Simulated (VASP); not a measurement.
Cd4O3, 7 atoms in the cell. Symmetry: Pm-3m, No. 221, cubic system. Conventional cell: a = 4.700 Å, b = 4.700 Å, c = 4.700 Å, α = 90.00°, β = 90.00°, γ = 90.00°. Within 3.1 Å of Cd (site symmetry m-3m) lie 6 O at 2.35 Å. Within 3.1 Å of Cd (site symmetry 4/mmm) lie 4 O at 2.35 Å. O (site symmetry 4/mmm) has 6 Cd at 2.35 Å within 3.1 Å. 

```yaml
Program: VASP 6.6.1
Task: single point
Functional: PBE
Potentials_or_basis: VASP PAW PBE potentials, release 64 (Cd, O)
Cutoff: 600 eV
k_mesh: 1 × 1 × 1
Occupations: fermi-dirac, width 0.01 eV
Spin: collinear spin
Starting_moments: "[0.5, 0.5, 0.5, 0.5, 0.0, 0.0, 0.0] μB"
Dipole_correction: no
Charge: 1
Further_INCAR_settings: ALGO = Normal; EDIFF = 1e-06; NBANDS = 46; NELECT = 65.0
```

Potentials or basis: VASP PAW PBE potentials, release 64 (Cd, O).

The run is started by

```bash
$ cat potpaw_PBE.64/Cd/POTCAR potpaw_PBE.64/O/POTCAR > POTCAR
$ mpirun -np 1 vasp_gam > vasp.out
```

Hardware: 1 thread of Intel Xeon 8481C, with other jobs on the host.

Estimate the wall time of this run.

Run time: 32 s on 1 thread of Intel Xeon 8481C (shared host), peak memory 0.27 GiB. Counts: scf iterations 14, k points 1.
